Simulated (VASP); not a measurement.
# Ba8Zr8O25 (a cell with a defect) in VASP: relaxation of the atoms with PBEsol

Aim: the relaxation of the atoms of Ba8Zr8O25 (a cell with a defect) with PBEsol.

Everything below comes from runs of VASP 6.6.1. Logs are shortened: lines on timing, memory, paths and dates and some standing lists are left out, and cuts for length are marked.

## Step 1: The cell of the first run

The cell holds a defect, 41 atoms: a = 8.362 Å, b = 8.362 Å, c = 8.362 Å, α = 90.00°, β = 90.00°, γ = 90.00°.

## Step 2: Relaxation of the atoms, PBEsol

INCAR

```
  PREC = Accurate
  ENCUT = 520
  EDIFF = 1E-6
  ISMEAR = -1
  SIGMA = 0.05
  LREAL = Auto
  LASPH = T
  NELM = 100
  ALGO = Normal
  ISIF = 2
  LWAVE = F
  LCHARG = F
  GGA = PS
  IBRION = 2
  NSW = 100
  EDIFFG = -0.03
  ISYM = 0
  LUSENCCL = F
```

KPOINTS

```
Automatic mesh
0
Gamma
  1 1 1
  0.25 0.25 0.25
```

POSCAR

```
Ba8Zr8O25
1.0
    8.3619610000      0.0000000000      0.0000000000
    0.0000000000      8.3619610000      0.0000000000
    0.0000000000      0.0000000000      8.3619610000
Ba Zr O
8 8 25
Direct
    0.0030780000      0.9998380000      0.0002940000
    0.9999790000      0.9968820000      0.4973260000
    0.0007720000      0.5006990000      0.9981360000
    0.0010320000      0.5007140000      0.5006430000
    0.4970560000      0.0024580000      0.0059070000
    0.5004140000      0.0015910000      0.5005990000
    0.5032830000      0.4990790000      0.0037900000
    0.4992410000      0.4957590000      0.5021730000
    0.2510970000      0.2493380000      0.2520010000
    0.2476920000      0.2516540000      0.7510010000
    0.2501540000      0.7492750000      0.2473460000
    0.2478400000      0.7460370000      0.7518100000
    0.7471000000      0.2524860000      0.2463800000
    0.7543310000      0.2513210000      0.7488740000
    0.7526040000      0.7522170000      0.2480440000
    0.7527990000      0.7515540000      0.7480170000
    0.2458740000      0.2505300000      0.9991710000
    0.2485380000      0.2480170000      0.5037060000
    0.2508750000      0.7463450000      0.9996980000
    0.2465940000      0.7529530000      0.4979650000
    0.7477760000      0.2501560000      0.9951480000
    0.7495740000      0.2475490000      0.4997120000
    0.7498340000      0.7514550000      0.0015630000
    0.7496870000      0.7521100000      0.4967010000
    0.0069890000      0.2470600000      0.2525020000
    0.0016120000      0.2493130000      0.7510330000
    0.0000440000      0.7471290000      0.2496780000
    0.0043000000      0.7467120000      0.7510490000
    0.5017190000      0.2520300000      0.2513100000
    0.5001940000      0.2474310000      0.7529150000
    0.5034750000      0.7524810000      0.2482440000
    0.5034030000      0.7520060000      0.7502030000
    0.2485950000      0.9988390000      0.2512330000
    0.2477850000      0.9994860000      0.7533300000
    0.2488150000      0.4964110000      0.2455910000
    0.2499170000      0.4972800000      0.7487290000
    0.7514680000      0.9982430000      0.2551350000
    0.7482680000      0.0010770000      0.7517370000
    0.7552730000      0.4999510000      0.2534090000
    0.7486480000      0.4905870000      0.7494940000
    0.2487540000      0.5008240000      0.4972930000
```

Potentials or basis: VASP PAW PBE potentials, release 64 (Ba_sv, Zr_sv, O).

Started as:

```
$ cat potpaw_PBE.64/Ba_sv/POTCAR potpaw_PBE.64/Zr_sv/POTCAR potpaw_PBE.64/O/POTCAR > POTCAR
$ mpirun -np 1 vasp_std > vasp.out
```

OUTCAR:

```text
PREC = Accurate
   ENCUT = 520
   EDIFF = 1E-6
   ISMEAR = -1
   LREAL = Auto
   LASPH = T
   NELM = 100
   ISIF = 2
   GGA = PS
   IBRION = 2
   NSW = 100
   EDIFFG = -0.03
   ISYM = 0

 ion  position               nearest neighbor table
   1  0.003  1.000  0.000-  34 2.91  17 2.92  33 2.94  26 2.95  25 2.95  19 2.96  23 2.97  27 2.97
                            28 2.97  38 2.98  21 2.99  37 2.99  11 3.60  10 3.60  15 3.60  12 3.61
   2  1.000  0.997  0.497-  20 2.90  37 2.90  33 2.93  24 2.93  25 2.93  27 2.94  18 2.96  22 2.96
                            34 2.98  28 2.98  26 2.99  38 2.99  15 3.58  16 3.59  11 3.61   9 3.62
   3  0.001  0.501  0.998-  28 2.92  17 2.93  35 2.93  19 2.93  27 2.94  26 2.95  36 2.95  39 2.96
                            40 2.96  23 2.97  21 2.98  25 3.00  12 3.57  10 3.59  14 3.60  11 3.61
   4  0.001  0.501  0.501-  41 2.07  39 2.91  28 2.94  36 2.94  27 2.94  20 2.94  18 2.96  40 2.96
                            26 2.97  25 2.97  24 2.97  35 2.97  22 2.98  12 3.59  14 3.59  10 3.60
   5  0.497  0.002  0.006-  31 2.91  33 2.92  29 2.93  30 2.94  21 2.95  17 2.95  34 2.97  19 2.97
                            37 2.98  23 2.98  38 2.99  32 2.99   9 3.57  13 3.58  11 3.58  15 3.61
   6  0.500  0.002  0.501-  22 2.93  37 2.94  30 2.95  18 2.95  24 2.95  38 2.95  32 2.95  29 2.95
                            33 2.96  31 2.97  20 2.97  34 2.99   9 3.60  16 3.62  13 3.63  14 3.63
   7  0.503  0.499  0.004-  21 2.92  29 2.92  35 2.94  31 2.94  23 2.95  19 2.95  40 2.96  39 2.97
                            30 2.97  17 2.99  32 2.99  36 3.01  13 3.54  15 3.61  11 3.61   9 3.62
   8  0.499  0.496  0.502-  41 2.10  29 2.92  36 2.93  40 2.94  18 2.95  22 2.95  30 2.95  32 2.98
                            39 2.99  24 3.00  35 3.00  20 3.01  31 3.02  10 3.59   9 3.60  14 3.60
   9  0.251  0.249  0.252-  25 2.04  35 2.07  33 2.09  29 2.10  18 2.10  17 2.11   5 3.57   8 3.60
[... 37 lines left out ...]
  39  0.755  0.500  0.253-  13 2.07  15 2.11   4 2.91   3 2.96   7 2.97   8 2.99
  40  0.749  0.491  0.749-  14 2.00  16 2.18   8 2.94   7 2.96   3 2.96   4 2.96
  41  0.249  0.501  0.497-   4 2.07   8 2.10

IMPORTANT INFORMATION: All symmetrisations will be switched off!
NOSYMM: (Re-)initialisation of all symmetry stuff for point group C_1.

----------------------------------------------------------------------------------------

                                     Primitive cell

  volume of cell :     584.6883

  direct lattice vectors                    reciprocal lattice vectors
     8.361961000  0.000000000  0.000000000     0.119589173  0.000000000  0.000000000
     0.000000000  8.361961000  0.000000000     0.000000000  0.119589173  0.000000000
     0.000000000  0.000000000  8.361961000     0.000000000  0.000000000  0.119589173

  length of vectors
     8.361961000  8.361961000  8.361961000     0.119589173  0.119589173  0.119589173

  position of ions in fractional coordinates (direct lattice)
     0.003078000  0.999838000  0.000294000
     0.999979000  0.996882000  0.497326000
     0.000772000  0.500699000  0.998136000
     0.001032000  0.500714000  0.500643000
     0.497056000  0.002458000  0.005907000
     0.500414000  0.001591000  0.500599000
[... 33 lines left out ...]
     0.748648000  0.490587000  0.749494000
     0.248754000  0.500824000  0.497293000

  ion indices of the primitive-cell ions
   primitive index   ion index
                 1           1
                 2           2
                 3           3
                 4           4
                 5           5
                 6           6
[... 33 lines left out ...]
                40          40
                41          41

----------------------------------------------------------------------------------------

 KPOINTS: Automatic mesh

Automatic generation of k-mesh.
 Grid dimensions read from file:
 generate k-points for:    1    1    1

 Generating k-lattice:

  Cartesian coordinates                     Fractional coordinates (reciprocal lattice)
     0.119589173  0.000000000  0.000000000     1.000000000  0.000000000  0.000000000
     0.000000000  0.119589173  0.000000000     0.000000000  1.000000000  0.000000000
     0.000000000  0.000000000  0.119589173     0.000000000  0.000000000  1.000000000

  Length of vectors
     0.119589173  0.119589173  0.119589173

  Shift w.r.t. Gamma in fractional coordinates (k-lattice)
     0.250000000  0.250000000  0.250000000

 Subroutine IBZKPT returns following result:
 ===========================================

 Found      4 irreducible k-points:

 Following reciprocal coordinates:
            Coordinates               Weight
  0.250000  0.250000  0.250000      2.000000
 -0.250000  0.250000  0.250000      2.000000
 -0.250000 -0.250000  0.250000      2.000000
  0.250000 -0.250000  0.250000      2.000000
   k-points           NKPTS =      4   k-points in BZ     NKDIM =      4   number of bands    NBANDS=    195
   number of dos      NEDOS =    301   number of ions     NIONS =     41
   total plane-waves  NPLWV = 262144
   dimension x,y,z NGX =    64 NGY =   64 NGZ =   64
   dimension x,y,z NGXF=   128 NGYF=  128 NGZF=  128
   ions per type =               8   8  25
   NGX,Y,Z   is equivalent  to a cutoff of  12.72, 12.72, 12.72 a.u.
   NGXF,Y,Z  is equivalent  to a cutoff of  25.45, 25.45, 25.45 a.u.
 SYSTEM =  unknown system
   PREC   = accura    normal or accurate (medium, high low for compatibility)
   ISTART =      0    job   : 0-new  1-cont  2-samecut
   ICHARG =      2    charge: 1-file 2-atom 10-const
   ISPIN  =      1    spin polarized calculation?
   LNONCOLLINEAR =      F non collinear calculations
   LSORBIT =      F    spin-orbit coupling
   LASPH  =      T    aspherical Exc in radial PAW
   ENCUT  =  520.0 eV  38.22 Ry    6.18 a.u.  15.55 15.55 15.55*2*pi/ulx,y,z
   NELM   =    100;   NELMIN=  2; NELMDL= -5     # of ELM steps
   EDIFF  = 0.1E-05   stopping-criterion for ELM
   LREAL  =      T    real-space projection
   EDIFFG = -.3E-01   stopping-criterion for IOM
   NSW    =    100    number of steps for IOM
   IBRION =      2    ionic relax: 0-MD 1-quasi-New 2-CG
   NFREE  =      1    steps in history (QN), initial steepest desc. (CG)
   ISIF   =      2    stress and relaxation
   ISYM   =      0    0-nonsym 1-usesym 2-fastsym
   POTIM  = 0.5000    time-step for ionic-motion
   TEBEG  =    0.0;   TEEND  =   0.0 temperature during run
   PSTRESS=    0.0 pullay stress
   NELECT =     326.0000    total number of electrons
   NUPDOWN=      -1.0000    fix difference up-down
   EMIN   =  10.00;   EMAX   =-10.00  energy-range for DOS
   EFERMI =   0.00;   METHOD = LEGACY
   ISMEAR =    -1;   SIGMA  =   0.05  broadening in eV -4-tet -1-fermi 0-gaus
   EFERMI_NEDOS =   21; number of points for ismear=-14 and -15
   IALGO  =     38    algorithm
   IMIX   =      4    mixing-type and parameters
     AMIX     =   0.40;   BMIX     =  1.00
     AMIX_MAG =   1.60;   BMIX_MAG =  1.00
  volume/ion in A,a.u.               =      14.26        96.24
  Fermi-wavevector in a.u.,A,eV,Ry     =   1.347429  2.546272 24.702261  1.815565
  Thomas-Fermi vector in A             =   2.475180
   LORBIT       =      0    0 simple, 1 ext, 2 COOP (PROOUT), +10 PAW based schemes
   GGA     = PS    functional components
   LHFCALC =     F    Hartree Fock is set to
   AEXX    =    0.0000 exact exchange contribution
   IVDW    =     0    specifies the selected vdW correction
   LEPSILON=     F    determine dielectric tensor
   LRPA    =     F    only Hartree local field effects (RPA)
 conjugate gradient relaxation of ions
 non-spin polarized calculation
  energy-cutoff  :      520.00
  volume of cell :      584.69
 maximum number of plane-waves:     15747
 NGX is ok and might be reduce to    64
   NGX = 31   NGY = 31   NGZ = 31

--------------------------------------- Ionic step        1  -------------------------------------------

 number of electron     326.0000013 magnetization

 Free energy of the ion-electron system (eV)
  ---------------------------------------------------
  ext. energy  EPLUGINS =         0.00000000
  ---------------------------------------------------
  free energy    TOTEN  =      -347.54579645 eV

  energy without entropy =     -347.41988878  energy(sigma->0) =     -347.48284261

------------------------ aborting loop because EDIFF is reached ----------------------------------------

  FORCE on cell =-STRESS in cart. coord.  units (eV):
  Direction    XX          YY          ZZ          XY          YZ          ZX
  --------------------------------------------------------------------------------------
  -------------------------------------------------------------------------------------
  Total       33.0424977     13.5210830     13.9071212     -0.3272399     -0.3233919      0.0124629
  in kB       90.5438669     37.0508051     38.1086364     -0.8967110     -0.8861664      0.0341511
  external PRESSURE =      55.2344362 kB  Pullay stress =       0.0000000 kB
[... 206 lines left out ...]
  FREE ENERGIE OF THE ION-ELECTRON SYSTEM (eV)
  ---------------------------------------------------
  free  energy   TOTEN  =      -349.6305576219 eV

  energy  without entropy=     -349.5015767465  energy(sigma->0) =     -349.56606718

[... ionic steps 4 to 66 ...]

--------------------------------------- Ionic step       67  -------------------------------------------

 number of electron     326.0000028 magnetization

------------------------ aborting loop because EDIFF is reached ----------------------------------------
[... 145 lines left out ...]
--------------------------------------- Ionic step       69  -------------------------------------------

 number of electron     326.0000027 magnetization

 Free energy of the ion-electron system (eV)
  ---------------------------------------------------
  ext. energy  EPLUGINS =         0.00000000
  ---------------------------------------------------
  free energy    TOTEN  =      -353.35810969 eV

  energy without entropy =     -353.35810969  energy(sigma->0) =     -353.35810969

 E-fermi :   5.1902     XC(G=0): -11.1347

 val. band max:        3.8301656634   @ k =   0.2500  -0.2500   0.2500
 cond. band min:       7.5192943415   @ k =  -0.2500   0.2500   0.2500
 fundamental gap:      3.6891286780
 Fermi energy:         5.1901595021

 k-point     1 :       0.2500    0.2500    0.2500
  band No.  band energies     occupation
      1     -43.2372      2.00000
      2     -43.2339      2.00000
      3     -43.1153      2.00000
      4     -43.1127      2.00000
      5     -43.0735      2.00000
      6     -43.0709      2.00000
[... 701 lines left out ...]
    174       9.0728      0.00000
    175       9.0933      0.00000
 [bands above 175 left out]

------------------------ aborting loop because EDIFF is reached ----------------------------------------

  FORCE on cell =-STRESS in cart. coord.  units (eV):
  Direction    XX          YY          ZZ          XY          YZ          ZX
  --------------------------------------------------------------------------------------
  -------------------------------------------------------------------------------------
  Total        9.5138120      8.9078053     10.7864407      0.0002411     -0.0031650     -0.0078335
  in kB       26.0699823     24.4093877     29.5572706      0.0006606     -0.0086729     -0.0214655
  external PRESSURE =      26.6788802 kB  Pullay stress =       0.0000000 kB
[... 56 lines left out ...]
  FREE ENERGIE OF THE ION-ELECTRON SYSTEM (eV)
  ---------------------------------------------------
  free  energy   TOTEN  =      -353.3581096885 eV

  energy  without entropy=     -353.3581096885  energy(sigma->0) =     -353.35810969

 reached required accuracy - stopping structural energy minimisation
```

Wall time 51 min (1 × NVIDIA H100 80GB with 1 thread of AMD EPYC 7R13 (Zen 3), shared host); peak memory 1.6 GiB.

Results:

| Property | Result |
| --- | --- |
| Free energy | -353.3581 eV |
| Energy gained by relaxing | 141.8 meV/atom |
| Ionic steps | 69 |
| Pressure after relaxing | 2.7 GPa |
| Largest force after relaxing | 0.022 eV/Å |
| Band gap on the k mesh | 3.69 eV |

Forces on the atoms (eV/Å):
```
Ba   0.001 -0.004 -0.001
Ba   0.009 -0.003  0.002
Ba   0.001  0.001 -0.003
Ba  -0.002 -0.002  0.002
Ba  -0.001 -0.003 -0.002
Ba  -0.008 -0.003  0.003
Ba   0.001  0.000 -0.004
Ba   0.002 -0.001  0.001
Zr  -0.004 -0.002  0.003
Zr   0.002 -0.003  0.003
Zr   0.001 -0.003 -0.007
Zr   0.004  0.001 -0.002
Zr  -0.007  0.006 -0.007
Zr   0.002  0.003  0.011
Zr  -0.001  0.001 -0.007
Zr   0.005 -0.005  0.005
O   -0.002 -0.005 -0.004
O    0.000  0.008  0.003
O    0.003  0.006  0.014
O    0.001 -0.006  0.002
O    0.001  0.003  0.004
O   -0.001 -0.007 -0.006
O    0.002 -0.007 -0.003
O    0.000  0.008 -0.002
O    0.000  0.000 -0.002
O    0.005 -0.004  0.003
O    0.002 -0.001  0.001
O   -0.015  0.002 -0.002
O    0.015  0.001  0.000
O   -0.015 -0.003  0.002
O   -0.007 -0.002  0.002
O   -0.002 -0.001 -0.003
O    0.001  0.015  0.004
O    0.000 -0.007 -0.017
O   -0.001 -0.003 -0.010
O    0.003  0.011  0.004
O    0.000 -0.009 -0.007
O    0.003  0.010  0.020
O   -0.002  0.010  0.011
O    0.001 -0.006 -0.002
O    0.002  0.001 -0.008
```

Step by step:
```tsv
step	energy change (eV)	largest force (eV/Å)	pressure (GPa)
1	0.0000	6.9251	5.52
3	-2.0848	1.3390	3.74
5	-2.6253	0.8590	3.40
7	-2.8991	0.7127	2.94
9	-2.9919	0.3222	2.83
11	-3.0390	0.3815	2.71
13	-3.0850	0.7319	2.61
15	-3.1885	1.4228	2.48
17	-3.5411	2.2879	2.43
19	-3.6122	2.6270	2.28
21	-3.6482	2.5426	2.32
23	-3.7000	2.3340	2.42
25	-4.0012	2.0036	2.55
27	-4.3326	1.4309	2.86
29	-4.8975	2.5022	2.86
31	-5.3931	1.3143	2.51
33	-5.5363	1.2834	2.68
35	-5.6653	0.5292	2.61
37	-5.7060	0.3027	2.61
39	-5.7434	0.2636	2.59
41	-5.7616	0.1723	2.60
43	-5.7753	0.2026	2.61
45	-5.7830	0.2924	2.58
47	-5.7912	0.1856	2.63
49	-5.7951	0.1129	2.62
51	-5.7976	0.0784	2.62
53	-5.8017	0.0732	2.63
55	-5.8049	0.0560	2.64
57	-5.8081	0.0741	2.65
59	-5.8093	0.0741	2.66
61	-5.8102	0.0355	2.66
63	-5.8107	0.0315	2.66
65	-5.8115	0.0508	2.67
67	-5.8119	0.0368	2.67
69	-5.8123	0.0225	2.67
```

Final structure:
```
Ba Zr O
1.0
     8.36196    0.00000    0.00000
     0.00000    8.36196    0.00000
     0.00000    0.00000    8.36196
Ba Zr O
8 8 25
Direct
  0.00553 0.99948 0.00467
  0.00428 0.99957 0.50773
  0.98845 0.49941 0.99805
  0.98699 0.49956 0.51552
  0.49537 0.99948 0.00472
  0.49653 0.99947 0.50772
  0.51207 0.49947 0.99821
  0.51363 0.49951 0.51540
  0.25048 0.24618 0.25664
  0.25040 0.24794 0.75597
  0.25043 0.75267 0.25680
  0.25037 0.75099 0.75611
  0.75046 0.24921 0.25624
  0.75039 0.24645 0.75633
  0.75041 0.74958 0.25632
  0.75037 0.75252 0.75647
  0.25025 0.23216 0.00382
  0.25060 0.22497 0.50831
  0.25061 0.76663 0.00379
  0.25019 0.77375 0.50835
  0.75054 0.24828 0.00606
  0.75019 0.25522 0.50627
  0.75019 0.75074 0.00619
  0.75049 0.74369 0.50634
  0.00167 0.25448 0.25652
  0.99918 0.25121 0.75575
  0.00165 0.74418 0.25624
  0.99929 0.74776 0.75636
  0.49907 0.25560 0.25612
  0.50172 0.25003 0.75612
  0.49922 0.74308 0.25662
  0.50163 0.74896 0.75601
  0.25104 0.99929 0.25264
  0.24973 0.99949 0.75996
  0.25010 0.49952 0.17242
  0.25099 0.49936 0.75256
  0.74981 0.99947 0.25996
  0.75107 0.99941 0.75190
  0.75103 0.49933 0.25250
  0.74996 0.49954 0.75894
  0.25011 0.49925 0.34625
```

Caveat: the PAW data sets were made with another functional, which shifts forces and pressure a little; spin-orbit coupling is left out, which moves the levels of the heavy elements.
